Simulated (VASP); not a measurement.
# Al3GaN4 (Pm) in VASP: notebook, part 2 of 2

VASP 6.6.1. Earlier steps stand in the parts before.

## 4. Single point, r2SCAN (strain -0.050 along x and y, +0.000 along z)

POSCAR

```
Al3GaN4
1.0
    4.7861780897      0.0000000000      0.0000609631
    0.0000000000      2.9687013844      0.0000000000
   -0.0031262050      0.0000000000      5.4103929785
Al Ga N
3 1 4
Direct
    0.5002216619      0.5000000000      0.1672550744
    0.0006683707      0.5000000000      0.8349019373
    0.0010043252      0.0000000000      0.3316444639
    0.4994946877      0.0000000000      0.6662044643
    0.1107069788      0.0000000000      0.6663170124
    0.1226755896      0.5000000000      0.1671322917
    0.6254135998      0.5000000000      0.8406810066
    0.6234137862      0.0000000000      0.3258647496
```

INCAR.step1

```
  ALGO = Normal
  EDIFF = 1E-4
  ENCUT = 520
  GGA = PE
  ISMEAR = 0
  LASPH = T
  LCHARG = F
  LREAL = F
  LWAVE = T
  NBANDS = 31
  NELM = 60
  PREC = Accurate
  SIGMA = 0.05
```

INCAR.step2

```
  ALGO = Normal
  EDIFF = 1E-6
  ENCUT = 520
  ISIF = 2
  ISMEAR = 0
  ISTART = 1
  LASPH = T
  LCHARG = T
  LELF = T
  LMIXTAU = T
  LREAL = F
  LVHAR = T
  LWAVE = F
  METAGGA = R2SCAN
  NBANDS = 31
  NELM = 60
  PREC = Accurate
  SIGMA = 0.05
```

KPOINTS

```
k-points
0
Gamma
  6 8 4
```

On the command line:

```sh
> cat potpaw_PBE.64/Al/POTCAR potpaw_PBE.64/Ga_d/POTCAR potpaw_PBE.64/N/POTCAR > POTCAR
> cp INCAR.step1 INCAR
> mpirun -np 1 vasp_std > vasp.out
> cp INCAR.step2 INCAR
> mpirun -np 1 vasp_std > vasp.out
```

It took 3.3 min on 1 thread of Intel Xeon 6975P-C (Granite Rapids), shared host; peak memory 0.29 GiB.

Results (log left out):

| Item | Value |
| --- | --- |
| Free energy | -78.7325 eV |
| Pressure | 26.7 GPa |
| Largest force | 1.031 eV/Å |
| Band gap on the k mesh | 4.86 eV |

Forces on the atoms (eV/Å):
```
Al   0.505  0.000 -0.608
Al   0.597  0.000  0.633
Al   0.511  0.000  0.582
Ga   0.453  0.000 -0.729
N   -0.605  0.000 -0.741
N   -0.518  0.000 -0.667
N   -0.503  0.000  0.900
N   -0.440  0.000  0.630
```

Stress tensor (GPa, compression positive):
```
35.34  0.00  0.19
 0.00 33.78  0.00
 0.19  0.00 11.01
```

Levels at points of the mesh, in eV from the valence-band top:
```csv
k point,band 17,band 18,band 19,band 20,band 21,band 22,band 23,band 24,band 25,band 26
"(0.00, 0.00, 0.00)",-1.12,-0.73,-0.45,-0.09,0.00,4.86,6.57,7.17,7.26,9.50
"(0.50, 0.00, 0.00)",-1.52,-1.16,-0.84,-0.71,-0.32,6.07,6.38,6.90,7.41,10.25
"(0.00, 0.50, 0.00)",-3.28,-2.21,-2.08,-1.95,-1.82,6.43,6.44,8.39,8.61,9.28
"(0.50, 0.50, 0.00)",-3.42,-1.36,-1.35,-1.31,-0.93,7.16,7.42,7.52,7.61,9.56
"(0.00, 0.00, 0.50)",-1.71,-0.79,-0.61,-0.60,-0.11,6.99,7.33,8.37,8.68,8.87
"(0.50, 0.00, 0.50)",-1.60,-1.34,-1.26,-1.23,-0.69,7.20,7.33,7.59,7.77,9.48
"(0.00, 0.50, 0.50)",-2.91,-2.29,-2.19,-1.13,-0.95,5.74,6.30,6.60,6.81,8.31
"(0.50, 0.50, 0.50)",-1.92,-1.83,-1.80,-1.65,-1.29,5.60,5.98,6.04,6.06,9.21
```

Caveat: the cell differs from its parent crystal (strain -0.050 along x and y, +0.000 along z); the stress differs along the axes, from 11 to 35 GPa; the PAW data sets were made with another functional, which shifts forces and pressure a little. A k mesh can miss the band edges.

## 5. Single point, r2SCAN (strain -0.025 along x and y, -0.050 along z)

POSCAR, as its differences from that of step 4:

```diff
@@ -2,5 +2,5 @@
 1.0
-    4.7861780897      0.0000000000      0.0000609631
-    0.0000000000      2.9687013844      0.0000000000
-   -0.0031262050      0.0000000000      5.4103929785
+    4.9121301447      0.0000000000      0.0000579149
+    0.0000000000      3.0468251051      0.0000000000
+   -0.0032084735      0.0000000000      5.1398733296
 Al Ga N
```

INCAR.step1

```
SYSTEM = Al3GaN4
  PREC = Accurate
  ENCUT = 520
  ISMEAR = 0
  SIGMA = 0.05
  LREAL = .False.
  LASPH = .True.
  NELM = 100
  NBANDS = 31
  GGA = PE
  ALGO = Normal
  EDIFF = 1E-4
  LWAVE = .True.
  LCHARG = .False.
```

INCAR.step2

```
SYSTEM = Al3GaN4
  PREC = Accurate
  ENCUT = 520
  EDIFF = 1E-6
  ISMEAR = 0
  SIGMA = 0.05
  LREAL = .False.
  LASPH = .True.
  NELM = 100
  ALGO = Normal
  ISIF = 2
  LWAVE = .False.
  LCHARG = .False.
  METAGGA = R2SCAN
  LMIXTAU = .True.
  NBANDS = 31
  ISTART = 1
```

KPOINTS

```
Automatic mesh
0
Gamma
  6 8 4
  0 0 0
```

On the command line:

```sh
> cat potpaw_PBE.64/Al/POTCAR potpaw_PBE.64/Ga_d/POTCAR potpaw_PBE.64/N/POTCAR > POTCAR
> cp INCAR.step1 INCAR
> mpirun -np 1 vasp_std > vasp.out
> cp INCAR.step2 INCAR
> mpirun -np 1 vasp_std > vasp.out
```

Wall time 3.9 min (1 thread of Intel Xeon 6975P-C (Granite Rapids), shared host); peak memory 0.3 GiB.

The run converged. Its results:

* Free energy: -78.8739 eV
* Pressure: 26.4 GPa
* Largest force: 0.599 eV/Å
* Band gap on the k mesh: 5.02 eV

Forces in eV/Å, atoms in the order of the input:
```
Al  -0.249  0.000  0.451
Al  -0.168  0.000 -0.336
Al  -0.176  0.000 -0.451
Ga  -0.288  0.000  0.378
N    0.057  0.000  0.442
N    0.229  0.000  0.424
N    0.346  0.000 -0.365
N    0.250  0.000 -0.544
```

Stress tensor (GPa, compression positive):
```
20.68  0.00 -0.10
 0.00 23.24  0.00
-0.10  0.00 35.24
```

Levels at points of the mesh, in eV from the valence-band top:
```csv
k point,band 19,band 20,band 21,band 22,band 23,band 24
"(0.00, 0.00, 0.00)",-0.08,-0.03,0.00,5.02,6.39,6.80
"(0.50, 0.00, 0.00)",-0.67,-0.27,-0.20,5.82,6.18,7.25
"(0.00, 0.50, 0.00)",-2.05,-1.67,-1.62,6.43,6.43,9.03
"(0.50, 0.50, 0.00)",-1.36,-1.33,-1.00,7.28,7.64,7.68
"(0.00, 0.00, 0.50)",-0.68,-0.42,-0.29,6.88,7.13,8.33
"(0.50, 0.00, 0.50)",-1.40,-1.37,-0.84,7.06,7.29,7.50
"(0.00, 0.50, 0.50)",-2.05,-0.82,-0.61,6.43,6.44,6.99
"(0.50, 0.50, 0.50)",-1.58,-1.39,-1.33,5.80,6.17,6.19
```

Caveat: the cell differs from its parent crystal (strain -0.025 along x and y, -0.050 along z); the stress differs along the axes, from 21 to 35 GPa; the PAW data sets were made with another functional, which shifts forces and pressure a little. A k mesh can miss the band edges.

## 6. Summary

| cell | gap on the mesh (eV) | pressure (GPa) | largest force (eV/Å) |
| --- | --- | --- | --- |
| a = 4.786, b = 2.969, c = 5.140 Å, 8 atoms | 5.47 | 43.7 | 0.23 |
| a = 4.786, b = 2.969, c = 5.275 Å, 8 atoms | 5.18 | 34.5 | 0.64 |
| a = 4.786, b = 2.969, c = 5.410 Å, 8 atoms | 4.86 | 26.7 | 1.03 |
| a = 4.912, b = 3.047, c = 5.140 Å, 8 atoms | 5.02 | 26.4 | 0.60 |

Alike in all rows: task single point; level r2SCAN; potentials or basis VASP PAW PBE potentials, release 64 (Al, Ga_d, N); no spin polarisation; k mesh 6 × 8 × 4; cutoff (eV) 520; smearing gaussian 0.05 eV.

Caveats: the PAW data sets were made with another functional, which shifts forces and pressure a little; the cell stands under pressure (at least some runs); the stress differs along the axes, from 26 to 39 GPa (at least some runs); the stress differs along the axes, from 11 to 35 GPa (at least some runs); the stress differs along the axes, from 21 to 35 GPa (at least some runs).

Total energies depend on the potentials used, so only differences within one code and one set of settings carry meaning.
